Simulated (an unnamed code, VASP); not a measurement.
## One calculation of KBr, two programs

```
CELL_PARAMETERS angstrom
0.00000 3.23735 3.23735
3.23735 0.00000 3.23735
3.23735 3.23735 0.00000
ATOMIC_POSITIONS crystal
K 0.00000 0.00000 0.00000
Br 0.50000 0.50000 0.50000
```

Alike in both runs: task single point; functional PBE; k mesh 6 × 6 × 6; occupations gaussian, width 0.02 eV; no spin polarisation.

```csv
,VASP,unnamed code
version,VASP 6.6.1,unnamed code
potentials or method,"VASP PAW PBE potentials, release 64 (K_sv, Br)","scalar-relativistic, plane waves, PAW"
plane-wave cutoff (eV),500,420
valence electrons in the cell,16,16
```

|  | VASP | unnamed code | unnamed code less VASP |
| --- | --- | --- | --- |
| gap on the k mesh at the Fermi level (eV) | 4.59 | 4.60 | +0.002 |
| least direct gap on the mesh (eV) | 4.59 | 4.60 | +0.002 |
| pressure (GPa) | 1.9 | 1.8 | -0.05 |
